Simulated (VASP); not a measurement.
# Mg3CdSe2O2 (P4/mmm) in VASP: notebook, part 2 of 2

VASP 6.6.1. The steps go on from the part before.

## 3. Single point, PBE

This run uses another cell than the first one, of 28.51 Å³/atom.

INCAR reads:

```
SYSTEM = Mg3CdSe2O2
ALGO = Normal
EDIFF = 1E-6
ENCUT = 600
GGA = PE
GGA_COMPAT = .False.
ISIF = 2
ISMEAR = 0
LASPH = .True.
LCHARG = .False.
LREAL = .False.
LWAVE = .False.
NBANDS = 31
NELM = 120
PREC = Accurate
SIGMA = 0.15
```

KPOINTS reads:

```
k-points
0
Gamma
  3 3 2
  0 0 0
```

POSCAR reads:

```
Mg3CdSe2O2
1.0
    5.4206506820      0.0000000000      0.0000000000
    0.0000000000      5.4206506820      0.0000000000
    0.0000000000      0.0000000000      7.7608847910
Mg Cd Se O
3 1 2 2
Direct
    0.5000000000      0.5000000000      0.6793718069
    0.5000000000      0.5000000000      0.3206281931
    0.0000000000      0.0000000000      0.5000000000
    0.0000000000      0.0000000000      0.0000000000
    0.0000000000      0.5000000000      0.0000000000
    0.5000000000      0.0000000000      0.0000000000
    0.5000000000      0.5000000000      0.0898985745
    0.5000000000      0.5000000000      0.9101014255
```

Potentials or basis: VASP PAW PBE potentials, release 64 (Mg, Cd, Se, O).

Started as:

```bash
$ cat potpaw_PBE.64/Mg/POTCAR potpaw_PBE.64/Cd/POTCAR potpaw_PBE.64/Se/POTCAR potpaw_PBE.64/O/POTCAR > POTCAR
$ mpirun -np 1 vasp_std > vasp.out
```

OUTCAR:

```text
SYSTEM = Mg3CdSe2O2
   EDIFF = 1E-6
   ENCUT = 600
   GGA = PE
   ISIF = 2
   ISMEAR = 0
   LASPH = .True.
   LREAL = .False.
   NELM = 120
   PREC = Accurate

 ion  position               nearest neighbor table
   1  0.500  0.500  0.679-   8 1.79   2 2.78
   2  0.500  0.500  0.321-   7 1.79   1 2.78
   3  0.000  0.000  0.500-
   4  0.000  0.000  0.000-   5 2.71   6 2.71   5 2.71   6 2.71
   5  0.000  0.500  0.000-   4 2.71   4 2.71
   6  0.500  0.000  0.000-   4 2.71   4 2.71
   7  0.500  0.500  0.090-   8 1.40   2 1.79
   8  0.500  0.500  0.910-   7 1.40   1 1.79

  LATTYP: Found a simple tetragonal cell.
 ALAT       =     5.4206506820
 C/A-ratio  =     1.4317256813

  Lattice vectors:

 A1 = (   5.4206506820,   0.0000000000,   0.0000000000)
 A2 = (   0.0000000000,   5.4206506820,   0.0000000000)
 A3 = (   0.0000000000,   0.0000000000,   7.7608847910)

Analysis of symmetry for initial positions (statically):
=====================================================================
 Subroutine PRICEL returns:
 Original cell was already a primitive cell.

 Routine SETGRP: Setting up the symmetry group for a
 simple tetragonal supercell.

 Subroutine GETGRP returns: Found 16 space group operations
 (whereof 16 operations were pure point group operations)
 out of a pool of 16 trial point group operations.

The static configuration has the point symmetry D_4h.

Analysis of symmetry for dynamics (positions and initial velocities):
=====================================================================
 Subroutine PRICEL returns:
 Original cell was already a primitive cell.

 Routine SETGRP: Setting up the symmetry group for a
 simple tetragonal supercell.
[... 117 lines left out ...]
     AMIX     =   0.40;   BMIX     =  1.00
     AMIX_MAG =   1.60;   BMIX_MAG =  1.00
  volume/ion in A,a.u.               =      28.51       192.36
  Fermi-wavevector in a.u.,A,eV,Ry     =   0.931436  1.760160 11.804059  0.867574
  Thomas-Fermi vector in A             =   2.057930
   LORBIT       =      0    0 simple, 1 ext, 2 COOP (PROOUT), +10 PAW based schemes
   GGA     = PE    functional components
   LHFCALC =     F    Hartree Fock is set to
   AEXX    =    0.0000 exact exchange contribution
   IVDW    =     0    specifies the selected vdW correction
   LEPSILON=     F    determine dielectric tensor
   LRPA    =     F    only Hartree local field effects (RPA)
 non-spin polarized calculation
 Gauss-broadening in eV      SIGMA  =   0.15
  energy-cutoff  :      600.00
  volume of cell :      228.04
 maximum number of plane-waves:      7619
 NGX is ok and might be reduce to    48

 number of electron      41.9999989 magnetization

 Free energy of the ion-electron system (eV)
  ---------------------------------------------------
  ext. energy  EPLUGINS =         0.00000000
  ---------------------------------------------------
  free energy    TOTEN  =       -20.16626462 eV

  energy without entropy =      -20.08092368  energy(sigma->0) =      -20.12359415

 E-fermi :   0.8736     XC(G=0):  -7.7095

 val. band max:        0.8733071581   @ k =   0.3333   0.3333   0.0000
 cond. band min:       0.8743012141   @ k =   0.3333   0.3333   0.5000
 fundamental gap:      0.0009940560
 Fermi energy:         0.8735743585

 k-point     1 :       0.0000    0.0000    0.0000
  band No.  band energies     occupation
      1     -21.7158      2.00000
      2     -14.5976      2.00000
      3     -11.6846      2.00000
      4     -11.2675      2.00000
      5      -7.4204      2.00000
      6      -7.4204      2.00000
[... 193 lines left out ...]
     30       4.8942      0.00000
     31       5.5088      0.00000

------------------------ aborting loop because EDIFF is reached ----------------------------------------

  FORCE on cell =-STRESS in cart. coord.  units (eV):
  Direction    XX          YY          ZZ          XY          YZ          ZX
  --------------------------------------------------------------------------------------
  -------------------------------------------------------------------------------------
  Total        0.5431295      0.5431295     -0.1404392      0.0000000      0.0000000      0.0000000
  in kB        3.8159256      3.8159256     -0.9866991      0.0000000      0.0000000      0.0000000
  external PRESSURE =       2.2150507 kB  Pullay stress =       0.0000000 kB

 VOLUME and BASIS-vectors are now :
 -----------------------------------------------------------------------------
  energy-cutoff  :      600.00
  volume of cell :      228.04
      direct lattice vectors                 reciprocal lattice vectors
     5.420650682  0.000000000  0.000000000     0.184479698  0.000000000  0.000000000
     0.000000000  5.420650682  0.000000000     0.000000000  0.184479698  0.000000000
     0.000000000  0.000000000  7.760884791     0.000000000  0.000000000  0.128851288

 POSITION                                       TOTAL-FORCE (eV/Angst)
 -----------------------------------------------------------------------------------
      2.71033      2.71033      5.27253         0.000000      0.000000     -0.047563
      2.71033      2.71033      2.48836        -0.000000      0.000000      0.047563
      0.00000      0.00000      3.88044         0.000000      0.000000      0.000000
      0.00000      0.00000      0.00000         0.000000      0.000000      0.000000
      0.00000      2.71033      0.00000         0.000000      0.000000      0.000000
      2.71033      0.00000      0.00000         0.000000      0.000000      0.000000
      2.71033      2.71033      0.69769         0.000000     -0.000000      0.125727
      2.71033      2.71033      7.06319        -0.000000     -0.000000     -0.125727
 -----------------------------------------------------------------------------------
    total drift:                                0.000000      0.000000      0.000000

  FREE ENERGIE OF THE ION-ELECTRON SYSTEM (eV)
  ---------------------------------------------------
  free  energy   TOTEN  =       -20.1662646159 eV

  energy  without entropy=      -20.0809236822  energy(sigma->0) =      -20.12359415
```

OSZICAR:

```text
N       E                     dE             d eps       ncg     rms          rms(c)
DAV:   1     0.281727519904E+03    0.28173E+03   -0.18809E+04   372   0.126E+03
DAV:   2     0.102093648692E+02   -0.27152E+03   -0.25439E+03   467   0.251E+02
DAV:   3    -0.250060458182E+02   -0.35215E+02   -0.34407E+02   472   0.871E+01
DAV:   4    -0.256732299255E+02   -0.66718E+00   -0.66164E+00   401   0.122E+01
DAV:   5    -0.256825251398E+02   -0.92952E-02   -0.92858E-02   467   0.134E+00    0.136E+01
DAV:   6    -0.210657770521E+02    0.46167E+01   -0.62056E+01   432   0.242E+01    0.760E+00
DAV:   7    -0.203009494842E+02    0.76483E+00   -0.46468E+00   400   0.787E+00    0.419E+00
DAV:   8    -0.203644719922E+02   -0.63523E-01   -0.24943E+00   452   0.476E+00    0.336E+00
DAV:   9    -0.201728444414E+02    0.19163E+00   -0.48586E-01   459   0.249E+00    0.848E-01
DAV:  10    -0.201651369273E+02    0.77075E-02   -0.58706E-02   428   0.937E-01    0.280E-01
DAV:  11    -0.201659642208E+02   -0.82729E-03   -0.41168E-03   435   0.342E-01    0.967E-02
DAV:  12    -0.201661897188E+02   -0.22550E-03   -0.44610E-04   464   0.106E-01    0.380E-02
DAV:  13    -0.201662571406E+02   -0.67422E-04   -0.87228E-05   428   0.469E-02    0.122E-02
DAV:  14    -0.201662639912E+02   -0.68506E-05   -0.10373E-05   456   0.149E-02    0.440E-03
DAV:  15    -0.201662646159E+02   -0.62477E-06   -0.57255E-07   315   0.381E-03
   1 F= -.20166265E+02 E0= -.20123594E+02  d E =-.853409E-01
```

stdout:

```text
POSCAR found type information on POSCAR MgCdSeO
 POSCAR found :  4 types and       8 ions
 scaLAPACK will be used
 LDA part: xc-table for (Slater+PW92), standard interpolation
 POSCAR, INCAR and KPOINTS ok, starting setup
 FFT: planning ... GRIDC
 FFT: planning ... GRID_SOFT
 FFT: planning ... GRID
 WAVECAR not read
 entering main loop
```

Wall time 91 s (1 thread of Intel Xeon 8481C, shared host); peak memory 0.42 GiB.

Results:

- Free energy: -20.1663 eV
- Pressure: 0.2 GPa
- Largest force: 0.126 eV/Å
- Band gap on the k mesh: zero (bands 21 and 22 overlap by 0.56 eV)

Forces on the atoms (eV/Å):
```
Mg   0.000  0.000 -0.048
Mg   0.000  0.000  0.048
Mg   0.000  0.000  0.000
Cd   0.000  0.000  0.000
Se   0.000  0.000  0.000
Se   0.000  0.000  0.000
O    0.000  0.000  0.126
O    0.000  0.000 -0.126
```

Stress tensor (GPa, compression positive):
```
 0.38  0.00  0.00
 0.00  0.38  0.00
 0.00  0.00 -0.10
```

Levels at points of the mesh, in eV from the Fermi level:
| k point | band 19 | band 20 | band 21 | band 22 | band 23 | band 24 |
| --- | --- | --- | --- | --- | --- | --- |
| (0.00, 0.00, 0.00) | -1.17 | -0.76 | 0.56 | 0.56 | 0.84 | 1.54 |
| (0.00, 0.00, 0.50) | -1.21 | -0.96 | 0.29 | 0.57 | 0.57 | 1.26 |

Caveat: the k points lie up to 0.40 Å⁻¹ apart, too coarse for converged energies and pressures of a metal; semilocal functionals underestimate gaps, and a narrow one can read as zero.

The gap in the log of VASP goes by the Fermi energy; the results here count the filled bands.